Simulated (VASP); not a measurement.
Wanted: the native input for a VASP 6.6.1 run.

* Task: single point
* Functional: PBE
* Potentials or basis: VASP PAW PBE potentials, release 64 (Mg, Au, I)
* Cutoff: 520 eV
* k mesh: 4 × 4 × 4
* Occupations: gaussian, width 0.1 eV
* Spin: no spin polarisation
* Dipole correction: no
* Further INCAR settings: ALGO = Normal; EDIFF = 1e-06; NBANDS = 25

The structure of MgAuI3 lies in POSCAR:

```
MgAuI3
1.0
    5.3037276200      0.0000000000      0.0000000000
    0.0000000000      5.3037276200      0.0000000000
    0.0000000000      0.0000000000      5.3037276200
Mg Au I
1 1 3
Direct
    0.5000000000      0.5000000000      0.5000000000
    0.0000000000      0.0000000000      0.0000000000
    0.5000000000      0.0000000000      0.0000000000
    0.0000000000      0.5000000000      0.0000000000
    0.0000000000      0.0000000000      0.5000000000
```

These files were run (other wordings do the same):

INCAR

```
PREC = Accurate
ENCUT = 520
EDIFF = 1E-6
ISMEAR = 0
SIGMA = 0.1
LREAL = F
LASPH = T
NELM = 100
ALGO = Normal
ISIF = 2
LWAVE = F
LCHARG = F
GGA = PE
NBANDS = 25
```

KPOINTS

```
regular mesh
0
Gamma
  4 4 4
```

Potentials or basis: VASP PAW PBE potentials, release 64 (Mg, Au, I).

Launch:

```console
$ cat potpaw_PBE.64/Mg/POTCAR potpaw_PBE.64/Au/POTCAR potpaw_PBE.64/I/POTCAR > POTCAR
$ mpirun -np 1 vasp_std > vasp.out
```

Results of the run:

```json
{"Pressure": "10.5 GPa", "Band gap on the k mesh": "zero (bands 17 and 18 overlap by 3.62 eV)"}
```

Caveat: the cell stands under pressure; spin-orbit coupling is left out, which moves the levels of the heavy elements.

It took 15 s on 1 thread of Intel(R) Xeon(R) 6975P-C (Granite Rapids), with other jobs on the host, peak memory 0.26 GiB.
